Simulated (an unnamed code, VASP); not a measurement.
ScSiS3: VASP beside the unnamed code

File INCAR:

```
SYSTEM = ScSiS3
  PREC = Accurate
  ENCUT = 600
  EDIFF = 1E-6
  ISMEAR = 0
  SIGMA = 0.1
  LREAL = .FALSE.
  LASPH = .TRUE.
  NELM = 60
  ALGO = Normal
  ISIF = 3
  LWAVE = .FALSE.
  LCHARG = .FALSE.
  GGA = PE
  IBRION = 2
  NSW = 90
  EDIFFG = -0.04
```

Contents of KPOINTS:

```
regular mesh
0
G
  4 4 4
  0 0 0
```

File POSCAR:

```
ScSiS3
1.0
    4.0180456800      0.0000000000      0.0000000000
    0.0000000000      4.0180456800      0.0000000000
    0.0000000000      0.0000000000      4.0180456800
Sc Si S
1 1 3
Direct
    0.0000000000      0.0000000000      0.0000000000
    0.5000000000      0.5000000000      0.5000000000
    0.5000000000      0.0000000000      0.0000000000
    0.0000000000      0.5000000000      0.0000000000
    0.0000000000      0.0000000000      0.5000000000
```

Input for the unnamed code:

```yaml
crystal:
  lattice:
    - [4.01804568, 0.0, 0.0]
    - [0.0, 4.01804568, 0.0]
    - [0.0, 0.0, 4.01804568]
  atoms:
    - { symbol: Sc, position: [0.0, 0.0, 0.0] }
    - { symbol: Si, position: [0.5, 0.5, 0.5] }
    - { symbol: S, position: [0.5, 0.0, 0.0] }
    - { symbol: S, position: [0.0, 0.5, 0.0] }
    - { symbol: S, position: [0.0, 0.0, 0.5] }
basis:
  ecutwfc: 420
kpoints:
  mp_grid: { grid: [4, 4, 4] }
hamiltonian:
  xc: pbe
scf:
  occupations: { method: gaussian, width: 0.1 }
  lower_state_search: "off"
output:
  forces: true
  stress: true
  eigenvalues: true
relax:
  adjacent_minimum: "off"
  f_tol: 0.04
  max_steps: 70
  cell: { stress_tol: 0.4 }
```

Alike in both runs: task relaxation of cell and atoms; functional PBE; k mesh 4 × 4 × 4; occupations gaussian, width 0.1 eV; no spin polarisation.

```csv
,VASP,unnamed code
version,VASP 6.6.1,unnamed code
potentials or method,"VASP PAW PBE potentials, release 64 (Sc_sv, Si, S), cutoff 600 eV","scalar-relativistic, plane waves, PAW"
valence electrons in the cell,33,33
```

The unnamed code gave:

| Quantity | Value |
| --- | --- |
| gap on the k mesh at the Fermi level, each at its own relaxed structure (eV) | none |
| relaxed volume (Å³/atom) | 23.31 |
| relaxed cell length with the largest relative difference (Å) | 4.885 |

Problem. What did VASP give for the same quantities?

Solution. gap on the k mesh at the Fermi level, each at its own relaxed structure (eV): none; relaxed volume (Å³/atom): 23.46; relaxed cell length with the largest relative difference (Å): 4.895.

A gap of «none» marks a metal or a gap that the smearing closes.

The k mesh is coarse, so the values compare programs but aren't converged. Noted on VASP's run: the volume moved by over 15 %.

Cost of the runs:

- unnamed code: 24 s of wall time on 1 thread of an Intel Xeon Platinum 8259CL (Skylake/Cascade Lake), started by `dft run input.yaml --threads 1 --pin off --max-ram 2560MiB --backend cpu --events-out ev --progress --plain --runs-dir out`.

Each time is that of a single run on a shared host, so it is rough. The unnamed code's time covers its whole relaxation, of 9 steps. The unnamed code was a development build. These times show the scale of the cost.
